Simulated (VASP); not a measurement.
# Si2Mo (MoSi2 type) (I4/mmm) in VASP: notebook

The runs below take Si2Mo (MoSi2 type) through single point, with PBE.

All numbers are computed with VASP 6.6.1; they aren't measurements. Logs are shortened: lines on timing, memory, paths and dates and some standing lists are left out, and cuts for length are marked.

## Step 1: The cell of the first run

The structure is tetragonal, space group I4/mmm (No. 139). The conventional cell has a = 2.856 Å, b = 2.856 Å, c = 7.190 Å, α = 90.00°, β = 90.00°, γ = 90.00°. Mo (site symmetry 4/mmm) has 10 Si at 2.36 to 2.38 Å and 4 Mo at 2.86 Å within 3.1 Å. Within 3.1 Å of Si (site symmetry 4mm) lie 9 Si at 2.33 to 2.86 Å and 5 Mo at 2.36 to 2.38 Å.

## Step 2: Single point, PBE (9.78 Å³/atom)

INCAR reads:

```
ALGO = Normal ; EDIFF = 1E-6
ENCUT = 520 ; GGA = PE
ISIF = 2 ; ISMEAR = -1
LASPH = T ; LCHARG = F
LREAL = F ; LWAVE = F
NBANDS = 18 ; NELM = 80
PREC = Accurate ; SIGMA = 0.1
```

KPOINTS reads:

```
k-points
0
Gamma
  14 14 14
```

POSCAR reads:

```
Si2Mo
1.0
   -1.4281097252      1.4281097252      3.5949837334
    1.4281097252     -1.4281097252      3.5949837334
    1.4281097252      1.4281097252     -3.5949837334
Mo Si
1 2
Direct
    0.0000000000      0.0000000000      0.0000000000
    0.3312551338      0.3312551338      0.0000000000
   -0.3312551338     -0.3312551338      0.0000000000
```

Potentials or basis: VASP PAW PBE potentials, release 64 (Mo_sv, Si).

The run is started by

```
cat potpaw_PBE.64/Mo_sv/POTCAR potpaw_PBE.64/Si/POTCAR > POTCAR
mpirun -np 1 vasp_std > vasp.out
```

OUTCAR:

```text
EDIFF = 1E-6
   ENCUT = 520
   GGA = PE
   ISIF = 2
   ISMEAR = -1
   LASPH = T
   LREAL = F
   NELM = 80
   PREC = Accurate

 ion  position               nearest neighbor table
   1  0.000  0.000  0.000-   3 2.36   3 2.36   3 2.36   2 2.36   3 2.36   2 2.36   2 2.36   2 2.36
                             2 2.38   3 2.38
   2  0.331  0.331  0.000-   3 2.33   3 2.33   3 2.33   3 2.33   1 2.36   1 2.36   1 2.36   1 2.36
                             1 2.38   3 2.43
   3  0.669  0.669  0.000-   2 2.33   2 2.33   2 2.33   2 2.33   1 2.36   1 2.36   1 2.36   1 2.36
                             1 2.38   2 2.43

  LATTYP: Found a body centered tetragonal cell.
 ALAT       =     2.8562194504
 C/A-ratio  =     2.5173021862

  Lattice vectors:

 A1 = (  -1.4281097252,   1.4281097252,   3.5949837334)
 A2 = (   1.4281097252,  -1.4281097252,   3.5949837334)
 A3 = (   1.4281097252,   1.4281097252,  -3.5949837334)

Analysis of symmetry for initial positions (statically):
=====================================================================
 Subroutine PRICEL returns:
 Original cell was already a primitive cell.

 Routine SETGRP: Setting up the symmetry group for a
 body centered tetragonal supercell.

 Subroutine GETGRP returns: Found 16 space group operations
 (whereof 16 operations were pure point group operations)
 out of a pool of 16 trial point group operations.

The static configuration has the point symmetry D_4h.

Analysis of symmetry for dynamics (positions and initial velocities):
=====================================================================
 Subroutine PRICEL returns:
 Original cell was already a primitive cell.

 Routine SETGRP: Setting up the symmetry group for a
 body centered tetragonal supercell.

 Subroutine GETGRP returns: Found 16 space group operations
 (whereof 16 operations were pure point group operations)
 out of a pool of 16 trial point group operations.

The dynamic configuration has the point symmetry D_4h.

 Subroutine INISYM returns: Found 16 space group operations
 (whereof 16 operations are pure point group operations),
 and found     1 'primitive' translations

----------------------------------------------------------------------------------------

                                     Primitive cell

  volume of cell :      29.3278

  direct lattice vectors                    reciprocal lattice vectors
    -1.428109725  1.428109725  3.594983733     0.000000000  0.350113154  0.139082688
     1.428109725 -1.428109725  3.594983733     0.350113154  0.000000000  0.139082688
     1.428109725  1.428109725 -3.594983733     0.350113154  0.350113154  0.000000000

  length of vectors
     4.123457629  4.123457629  4.123457629     0.376726976  0.376726976  0.495134771

  position of ions in fractional coordinates (direct lattice)
     0.000000000  0.000000000  0.000000000
     0.331255134  0.331255134  0.000000000
     0.668744866  0.668744866  0.000000000

  ion indices of the primitive-cell ions
   primitive index   ion index
                 1           1
                 2           2
                 3           3

----------------------------------------------------------------------------------------

 KPOINTS: k-points

Automatic generation of k-mesh.
 Grid dimensions read from file:
 generate k-points for:   14   14   14

 Generating k-lattice:

  Cartesian coordinates                     Fractional coordinates (reciprocal lattice)
     0.000000000  0.025008082  0.009934478     0.071428571  0.000000000  0.000000000
     0.025008082  0.000000000  0.009934478     0.000000000  0.071428571  0.000000000
     0.025008082  0.025008082  0.000000000     0.000000000  0.000000000  0.071428571

  Length of vectors
     0.026909070  0.026909070  0.035366769

  Shift w.r.t. Gamma in fractional coordinates (k-lattice)
     0.000000000  0.000000000  0.000000000

 Subroutine IBZKPT returns following result:
 ===========================================

 Found    244 irreducible k-points:

 Following reciprocal coordinates:
            Coordinates               Weight
  0.000000  0.000000  0.000000      1.000000
  0.071429  0.000000  0.000000      8.000000
  0.142857  0.000000 -0.000000      8.000000
  0.214286  0.000000 -0.000000      8.000000
  0.285714  0.000000 -0.000000      8.000000
  0.357143  0.000000 -0.000000      8.000000
[... 16 lines left out ...]
  0.214286  0.142857 -0.000000     16.000000
  0.285714  0.142857 -0.000000     16.000000
 [... further k-points ...]
   k-points           NKPTS =    244   k-points in BZ     NKDIM =    244   number of bands    NBANDS=     18
   number of dos      NEDOS =    301   number of ions     NIONS =      3
   total plane-waves  NPLWV =  32768
   dimension x,y,z NGX =    32 NGY =   32 NGZ =   32
   dimension x,y,z NGXF=    64 NGYF=   64 NGZF=   64
   ions per type =               1   2
   NGX,Y,Z   is equivalent  to a cutoff of  12.90, 12.90, 12.90 a.u.
   NGXF,Y,Z  is equivalent  to a cutoff of  25.80, 25.80, 25.80 a.u.
 SYSTEM =  unknown system
   PREC   = accura    normal or accurate (medium, high low for compatibility)
   ISTART =      0    job   : 0-new  1-cont  2-samecut
   ICHARG =      2    charge: 1-file 2-atom 10-const
   ISPIN  =      1    spin polarized calculation?
   LNONCOLLINEAR =      F non collinear calculations
   LSORBIT =      F    spin-orbit coupling
   LASPH  =      T    aspherical Exc in radial PAW
   ENCUT  =  520.0 eV  38.22 Ry    6.18 a.u.   7.67  7.67  7.67*2*pi/ulx,y,z
   NELM   =     80;   NELMIN=  2; NELMDL= -5     # of ELM steps
   EDIFF  = 0.1E-05   stopping-criterion for ELM
   LREAL  =      F    real-space projection
   EDIFFG = 0.1E-04   stopping-criterion for IOM
   NSW    =      0    number of steps for IOM
   IBRION =     -1    ionic relax: 0-MD 1-quasi-New 2-CG
   NFREE  =      0    steps in history (QN), initial steepest desc. (CG)
   ISIF   =      2    stress and relaxation
   ISYM   =      2    0-nonsym 1-usesym 2-fastsym
   POTIM  = 0.5000    time-step for ionic-motion
   TEBEG  =    0.0;   TEEND  =   0.0 temperature during run
   PSTRESS=    0.0 pullay stress
   NELECT =      22.0000    total number of electrons
   NUPDOWN=      -1.0000    fix difference up-down
   EMIN   =  10.00;   EMAX   =-10.00  energy-range for DOS
   EFERMI =   0.00;   METHOD = LEGACY
   ISMEAR =    -1;   SIGMA  =   0.10  broadening in eV -4-tet -1-fermi 0-gaus
   EFERMI_NEDOS =   21; number of points for ismear=-14 and -15
   IALGO  =     38    algorithm
   IMIX   =      4    mixing-type and parameters
     AMIX     =   0.40;   BMIX     =  1.00
     AMIX_MAG =   1.60;   BMIX_MAG =  1.00
  volume/ion in A,a.u.               =       9.78        65.97
  Fermi-wavevector in a.u.,A,eV,Ry     =   1.487496  2.810959 30.104839  2.212643
  Thomas-Fermi vector in A             =   2.600649
   LORBIT       =      0    0 simple, 1 ext, 2 COOP (PROOUT), +10 PAW based schemes
   GGA     = PE    functional components
   LHFCALC =     F    Hartree Fock is set to
   AEXX    =    0.0000 exact exchange contribution
   IVDW    =     0    specifies the selected vdW correction
   LEPSILON=     F    determine dielectric tensor
   LRPA    =     F    only Hartree local field effects (RPA)
 non-spin polarized calculation
  energy-cutoff  :      520.00
  volume of cell :       29.33
 maximum number of plane-waves:       810
   NGX = 15   NGY = 15   NGZ = 15

 number of electron      22.0000001 magnetization

 Free energy of the ion-electron system (eV)
  ---------------------------------------------------
  ext. energy  EPLUGINS =         0.00000000
  ---------------------------------------------------
  free energy    TOTEN  =       -19.61063641 eV

  energy without entropy =      -19.60255718  energy(sigma->0) =      -19.60659680

 E-fermi :  17.6236     XC(G=0): -14.0059

 val. band max:       17.5967393608   @ k =   0.0714   0.0714  -0.0000
 cond. band min:      17.6252334374   @ k =  -0.1429  -0.1429   0.0714
 fundamental gap:      0.0284940766
 Fermi energy:        17.6235677114

 k-point     1 :       0.0000    0.0000    0.0000
  band No.  band energies     occupation
      1     -42.7790      2.00000
      2     -17.2908      2.00000
      3     -16.8141      2.00000
      4     -16.8141      2.00000
      5       1.5420      2.00000
      6       9.1221      2.00000
[... 10 lines left out ...]
     17      24.5999      0.00000
     18      24.5999      0.00000

 k-point     2 :       0.0714    0.0000    0.0000
  band No.  band energies     occupation
      1     -42.7747      2.00000
      2     -17.2873      2.00000
      3     -16.8597      2.00000
      4     -16.8099      2.00000
      5       1.6681      2.00000
      6       9.1970      2.00000
[... 10 lines left out ...]
     17      24.7077      0.00000
     18      25.2562      0.00000

 k-point     3 :       0.1429    0.0000   -0.0000
  band No.  band energies     occupation
      1     -42.7628      2.00000
      2     -17.2777      2.00000
      3     -16.9856      2.00000
      4     -16.7981      2.00000
      5       2.0367      2.00000
      6       9.3880      2.00000
[... 10 lines left out ...]
     17      25.4194      0.00000
     18      26.3820      0.00000

 k-point     4 :       0.2143    0.0000   -0.0000
  band No.  band energies     occupation
      1     -42.7454      2.00000
      2     -17.2644      2.00000
      3     -17.1625      2.00000
      4     -16.7809      2.00000
      5       2.6218      2.00000
      6       9.5270      2.00000
[... 375 lines left out ...]
      4     -16.9528      2.00000
      5       2.6391      2.00000
      6       9.2748      2.00000
[... 10 lines left out ...]
     17      26.1878      0.00000
     18      26.2294      0.00000

 k-point    23 :       0.2143    0.1429   -0.0000
  band No.  band energies     occupation
      1     -42.7292      2.00000
      2     -17.2601      2.00000
      3     -17.1419      2.00000
      4     -16.9452      2.00000
      5       3.2413      2.00000
      6       9.2403      2.00000
[... 10 lines left out ...]
     17      25.9038      0.00000
     18      27.4600      0.00000

 k-point    24 :       0.2857    0.1429   -0.0000
  band No.  band energies     occupation
      1     -42.7101      2.00000
      2     -17.3357      2.00000
      3     -17.2370      2.00000
      4     -16.9235      2.00000
      5       3.9869      2.00000
      6       8.9946      2.00000
[... 10 lines left out ...]
     17      26.6440      0.00000
     18      28.2477      0.00000

 [... further k-points ...]
[... 5 lines left out ...]
  --------------------------------------------------------------------------------------
  -------------------------------------------------------------------------------------
  Total       24.9239041     24.9239041     24.9616354      0.0000000      0.0000000      0.0000000
  in kB     1361.5907099   1361.5907099   1363.6519679      0.0000000      0.0000000      0.0000000
  external PRESSURE =    1362.2777959 kB  Pullay stress =       0.0000000 kB

 VOLUME and BASIS-vectors are now :
 -----------------------------------------------------------------------------
  energy-cutoff  :      520.00
  volume of cell :       29.33
      direct lattice vectors                 reciprocal lattice vectors
    -1.428109725  1.428109725  3.594983733     0.000000000  0.350113154  0.139082688
     1.428109725 -1.428109725  3.594983733     0.350113154  0.000000000  0.139082688
     1.428109725  1.428109725 -3.594983733     0.350113154  0.350113154  0.000000000

 POSITION                                       TOTAL-FORCE (eV/Angst)
 -----------------------------------------------------------------------------------
      0.00000      0.00000      0.00000        -0.000000     -0.000000     -0.000000
      0.00000      0.00000      2.38171         0.000000      0.000000     -0.017544
      0.00000      0.00000      4.80825         0.000000      0.000000      0.017544
 -----------------------------------------------------------------------------------
    total drift:                                0.000000     -0.000000     -0.000000

  FREE ENERGIE OF THE ION-ELECTRON SYSTEM (eV)
  ---------------------------------------------------
  free  energy   TOTEN  =       -19.6106364137 eV

  energy  without entropy=      -19.6025571822  energy(sigma->0) =      -19.60659680
```

Run time: 63 s. Hardware: 1 thread of Intel Xeon 6975P-C (Granite Rapids), shared host; peak memory 0.26 GiB.

What came out:

| Property | Result |
| --- | --- |
| Free energy | -19.6106 eV |
| Pressure | 136.2 GPa |
| Largest force | 0.018 eV/Å |
| Band gap on the k mesh | zero (bands 11 and 12 overlap by 1.48 eV) |

Forces on the atoms (eV/Å):
```
Mo   0.000  0.000  0.000
Si   0.000  0.000 -0.018
Si   0.000  0.000  0.018
```

Stress tensor (GPa, compression positive):
```
136.16   0.00   0.00
  0.00 136.16   0.00
  0.00   0.00 136.37
```

Caveat: the cell stands under pressure.

(Continued in part 2 of 2.)

The gap in the log of VASP goes by the Fermi energy; the results here count the filled bands.